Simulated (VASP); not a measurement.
Runs of VASP 6.6.1 on CaO. Symmetry: Fm-3m, No. 225, cubic system. Conventional cell: a = 4.795 Å, b = 4.795 Å, c = 4.795 Å, α = 90.00°, β = 90.00°, γ = 90.00°. Ca (site symmetry m-3m) has 6 O at 2.40 Å within 3.2 Å. Within 3.2 Å of O (site symmetry m-3m) lie 6 Ca at 2.40 Å. 

```csv
level,potentials or basis,k mesh,grid for exact exchange (PRECFOCK),share of exact exchange,screening parameter,gap on the mesh (eV),pressure (GPa)
HSE06,"VASP PAW PBE potentials, release 64 (Ca_sv, O)",4 × 4 × 4,Normal,0.25,0.2079 1/Å,(a),1.0
PBEsol,"VASP PAW PBE potentials, release 64 (Ca_sv, O)",6 × 6 × 6,-,-,-,3.53,-1.4
HSE06,"VASP PAW PBE potentials, release 64 (Ca_sv, O)",5 × 5 × 5,Normal,0.25,0.2079 1/Å,5.49,1.0
PBE-based screened hybrid with 10 % exact exchange,"VASP PAW PBE potentials, release 64 (Ca_sv, O)",4 × 4 × 4,Normal,0.1,0.2078 1/Å,(b),2.3
HF,"VASP PAW PBE potentials, release 64 (Ca_sv, O)",4 × 4 × 4,Normal,1,-,14.07,5.5
LDA,"VASP PAW LDA potentials, release 64 (Ca_sv, O)",4 × 4 × 4,-,-,-,3.45,-5.4
```

Alike in all rows: task single point; no spin polarisation; cell as given; cutoff (eV) 520; smearing gaussian 0.01 eV.

Estimate the missing entries.

(a) 5.29; (b) 4.28.

Caveats: some runs use coarse meshes; the PAW data sets were made with another functional, which shifts forces and pressure a little (at least some runs); an odd mesh through Γ misses points on the zone boundary, where band edges can lie (at least some runs).

Time and hardware: 6 timed runs behind this (inputs of 2 atoms) took 4.3 s to 8 min of wall time each (median 3.3 min), on one MPI rank of Intel Xeon Platinum 8488C (Sapphire Rapids). Of these: LDA single point, 4.3 s; PBEsol single point, 6.7 s; HF single point, 5.3 min; HSE06 single point (2 runs), 3.1 to 8 min each. Launch command: `mpirun -np 1 vasp_std > vasp.out`. Each time covers all that its run computed. The hosts were shared with other jobs.
